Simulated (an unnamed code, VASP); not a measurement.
MoS2 in VASP and in the unnamed code

```
CELL_PARAMETERS angstrom
3.07880 0.00000 0.00000
-1.53940 2.66632 0.00000
0.00000 0.00000 12.19320
ATOMIC_POSITIONS crystal
Mo 0.33333 0.66667 0.25000
Mo 0.66667 0.33333 0.75000
S 0.33333 0.66667 0.62599
S 0.66667 0.33333 0.12599
S 0.33333 0.66667 0.87401
S 0.66667 0.33333 0.37401
```

Alike in both runs: task single point; functional PBEsol; k mesh 12 × 12 × 2; no spin polarisation.

```csv
,VASP,unnamed code
version,VASP 6.6.1,unnamed code
potentials or method,"VASP PAW PBE potentials, release 64 (Mo_sv, S)","scalar-relativistic, plane waves, PAW"
plane-wave cutoff (eV),520,420
occupations,"methfessel-paxton of order 1, width 0.129 eV","cold, width 0.2 eV"
valence electrons in the cell,52,52
```

|  | VASP | unnamed code | unnamed code less VASP |
| --- | --- | --- | --- |
| gap on the k mesh at the Fermi level (eV) | 0.90 | 0.88 | -0.018 |
| least direct gap on the mesh (eV) | 1.85 | 1.85 | -0.006 |
| pressure (GPa) | 12.8 | 12.8 | +0.06 |
| traceless stress, the component that is largest in VASP (GPa) | 2.10 | 2.15 | +0.048 |
| rms of the force components (eV/Å) | 0.691 | 0.693 | +0.0021 |

VASP's potentials were made for PBE, not for PBEsol. Atom by atom the forces differ by 0.002 eV/Å (rms over components).

Time and hardware:

|  | VASP | unnamed code |
| --- | --- | --- |
| wall time | not given | 3.1 s |
| run on | 1 core | 2 threads |
| processor | AMD EPYC 9R14 (Zen 4) | AMD EPYC 7R43 (Zen 3) |
| launch command | `mpirun -np 1 vasp_std > vasp.out` | `dft run input.yaml --threads 2 --pin off --max-ram 4096MiB --backend cpu --events-out ev --progress --plain --runs-dir out` |

Each run was timed once on a shared host, so it is rough. A time includes anything else that the run computed. The unnamed code was a development build. These times show the scale of the cost.
